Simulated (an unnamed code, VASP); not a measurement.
# One calculation of BaTiO3, two programs

Contents of INCAR:

```
SYSTEM = BaTiO3
  ALGO = Normal
  EDIFF = 1E-6
  ENCUT = 520
  GGA = PE
  ISIF = 2
  ISMEAR = 0
  LASPH = .True.
  LCHARG = .False.
  LREAL = .False.
  LWAVE = .False.
  NBANDS = 28
  NELM = 80
  PREC = Accurate
  SIGMA = 0.02
```

The input KPOINTS:

```
k-points
0
Gamma
  8 8 8
  0 0 0
```

The input POSCAR:

```
BaTiO3
1.0
    4.0192509343      0.0000000000      0.0000000000
    0.0000000000      4.0192509343      0.0000000000
    0.0000000000      0.0000000000      4.0594434436
Ba Ti O
1 1 3
Direct
    0.5000000000      0.5000000000      0.5000000000
    0.0000000000      0.0000000000      0.0000000000
    0.5000000000      0.0000000000      0.0000000000
    0.0000000000      0.5000000000      0.0000000000
    0.0000000000      0.0000000000      0.5000000000
```

Input for the unnamed code:

```yaml
crystal:
  lattice:
    - [4.0192509343, 0.0, 0.0]
    - [0.0, 4.0192509343, 0.0]
    - [0.0, 0.0, 4.0594434436]
  atoms:
    - { symbol: Ba, position: [0.5, 0.5, 0.5] }
    - { symbol: Ti, position: [0.0, 0.0, 0.0] }
    - { symbol: O, position: [0.5, 0.0, 0.0] }
    - { symbol: O, position: [0.0, 0.5, 0.0] }
    - { symbol: O, position: [0.0, 0.0, 0.5] }
basis:
  ecutwfc: 420
kpoints:
  mp_grid: { grid: [8, 8, 8] }
  band_path: { path: [VBM, CBM], npoints: 2 }
hamiltonian:
  xc: pbe
scf:
  occupations: { method: gaussian, width: 0.02 }
output:
  forces: true
  stress: true
  eigenvalues: true
checkpoint:
  read: start.run
  write: ck
  compress: false
  write_wavefunctions: false
  write_every: 100000
```

Alike in both runs: task single point; functional PBE; k mesh 8 × 8 × 8; occupations gaussian, width 0.02 eV; no spin polarisation.

|  | VASP | unnamed code |
| --- | --- | --- |
| version | VASP 6.6.1 | unnamed code |
| potentials or method | VASP PAW PBE potentials, release 64 (Ba_sv, Ti_sv, O) | scalar-relativistic, plane waves, PAW |
| plane-wave cutoff (eV) | 520 | 420 |
| valence electrons in the cell | 40 | 40 |

|  | VASP | unnamed code | unnamed code less VASP |
| --- | --- | --- | --- |
| gap on the k mesh at the Fermi level (eV) | 1.68 | 1.74 | +0.062 |
| least direct gap on the mesh (eV) | 1.86 | 1.88 | +0.026 |
| pressure (GPa) | 0.1 | -1.6 | -1.65 |
| traceless stress, the component that is largest in VASP (GPa) | -1.16 | -1.12 | +0.041 |

Spin-orbit coupling is off throughout.

How long it took:

|  | unnamed code | VASP |
| --- | --- | --- |
| wall time | 11 s | not given |
| run on | 1 thread | 1 core |
| processor | Arm Neoverse V2 | AMD EPYC 9R14 (Zen 4) |
| launch command | `dft run input.yaml --threads 1 --pin off --max-ram 2560MiB --backend cpu --events-out ev --progress --plain --runs-dir out` | `mpirun -np 1 vasp_std > vasp.out` |

Each time is that of a single run on a shared host, so it is rough. A run may also have computed things that aren't shown. The unnamed code was a development build. These times show the scale of the cost.
